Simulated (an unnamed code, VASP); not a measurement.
**SiC in VASP and in the unnamed code**

```
Si C
1.0
     3.09412    0.00000    0.00000
    -1.54706    2.67959    0.00000
     0.00000    0.00000   10.12934
Si C
4 4
Cartesian
  1.5471 0.8932 9.4997
  0.0000 1.7864 4.4351
  -0.1800 -0.3118 6.9680
  0.0000 0.0000 1.9033
  1.5471 0.8932 7.5951
  0.0000 1.7864 2.5304
  0.0000 0.0000 5.0692
  0.0000 0.0000 0.0045
```

Alike in both runs: task single point; functional PBE; k mesh 12 × 12 × 4; occupations gaussian, width 0.05 eV; no spin polarisation.

```csv
,VASP,unnamed code
version,VASP 6.6.1,unnamed code
potentials or method,"VASP PAW PBE potentials, release 64 (Si, C)","scalar-relativistic, plane waves, PAW"
plane-wave cutoff (eV),520,420
valence electrons in the cell,32,32
```

The unnamed code gave:

| Property | Result |
| --- | --- |
| gap on the k mesh at the Fermi level (eV) | 1.21 |
| least direct gap on the mesh (eV) | 2.69 |
| pressure (GPa) | 4.2 |
| traceless stress, the component that is largest in VASP (GPa) | 7.53 |
| rms of the force components (eV/Å) | 2.412 |

Which values does VASP return?

gap on the k mesh at the Fermi level (eV): 1.20; least direct gap on the mesh (eV): 2.68; pressure (GPa): 4.1; traceless stress, the component that is largest in VASP (GPa): 7.52; rms of the force components (eV/Å): 2.410.

Atom by atom the forces differ by 0.003 eV/Å (rms over components).

Run times:

- unnamed code: 11 s of wall time on 2 threads of an Intel Xeon 6975P-C (Granite Rapids), started by `dft run input.yaml --threads 2 --pin off --max-ram 5120MiB --backend cpu --events-out ev --progress --plain --runs-dir out`.

Each time is that of a single run on a shared host, so it is rough. A run may also have computed things that aren't shown. The unnamed code was a development build. These times show the scale of the cost.
